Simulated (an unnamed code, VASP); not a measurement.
## Two plane-wave programs on AlIn3Sb2

INCAR

```
  ALGO = Fast
  EDIFF = 1E-7
  EDIFFG = -0.04
  ENCUT = 600
  GGA = PE
  IBRION = 2
  ISIF = 3
  ISMEAR = 0
  LASPH = T
  LCHARG = F
  LREAL = F
  LWAVE = F
  NELM = 100
  NSW = 90
  PREC = Accurate
  SIGMA = 0.1
```

KPOINTS

```
k-points
0
Gamma
  4 4 4
```

The input POSCAR:

```
AlIn3Sb2
1.0
    4.7589148100      0.0000000000      0.0000000000
    0.0000000000      4.7589148100      0.0000000000
    0.0000000000      0.0000000000      6.9881605200
Al In Sb
1 3 2
Direct
    0.5000000000      0.5000000000      0.0000000000
    0.5000000000      0.0000000000      0.5000000000
    0.0000000000      0.5000000000      0.5000000000
    0.5000000000      0.5000000000      0.5000000000
    0.5000000000      0.0000000000      0.0000000000
    0.0000000000      0.5000000000      0.0000000000
```

Input for the unnamed code:

```yaml
crystal:
  lattice:
    - [4.75891481, 0.0, 0.0]
    - [0.0, 4.75891481, 0.0]
    - [0.0, 0.0, 6.98816052]
  atoms:
    - { symbol: Al, position: [0.5, 0.5, 0.0] }
    - { symbol: In, position: [0.5, 0.0, 0.5] }
    - { symbol: In, position: [0.0, 0.5, 0.5] }
    - { symbol: In, position: [0.5, 0.5, 0.5] }
    - { symbol: Sb, position: [0.5, 0.0, 0.0] }
    - { symbol: Sb, position: [0.0, 0.5, 0.0] }
basis:
  ecutwfc: 420
kpoints:
  mp_grid: { grid: [4, 4, 4] }
hamiltonian:
  xc: pbe
scf:
  occupations: { method: gaussian, width: 0.1 }
  lower_state_search: "off"
output:
  forces: true
  stress: true
  eigenvalues: true
relax:
  adjacent_minimum: "off"
  f_tol: 0.04
  max_steps: 70
  cell: { stress_tol: 0.4 }
```

Alike in both runs: task relaxation of cell and atoms; functional PBE; k mesh 4 × 4 × 4; occupations gaussian, width 0.1 eV; no spin polarisation.

|  | VASP | unnamed code |
| --- | --- | --- |
| version | VASP 6.6.1 | unnamed code |
| potentials or method | VASP PAW PBE potentials, release 64 (Al, In_d, Sb), cutoff 600 eV | scalar-relativistic, plane waves, PAW |
| valence electrons in the cell | 52 | 72 |

```tsv
	VASP	unnamed code	unnamed code less VASP
gap on the k mesh at the Fermi level, each at its own relaxed structure (eV)	none	none	-
relaxed volume (Å³/atom)	33.24	33.29	+0.052
relaxed cell length with the largest relative difference (Å)	6.041	6.047	+0.0065
```

A gap of «none» marks a metal or a gap that the smearing closes. VASP's potentials hold 52 valence electrons a cell and the unnamed code's 72, so a difference there can come from the potentials and not from the codes.

Spin-orbit coupling is off throughout. Noted on VASP's run: the volume moved by over 15 %.

Run times:

- unnamed code: 113 s of wall time on 1 thread of an AMD EPYC 7R43 (Zen 3), started by `dft run input.yaml --threads 1 --pin off --max-ram 2560MiB --backend cpu --events-out ev --progress --plain --runs-dir out`.

Each run was timed once on a shared host, so it is rough. The unnamed code's time covers its whole relaxation, of 12 steps. The unnamed code was a development build. These times show the scale of the cost.
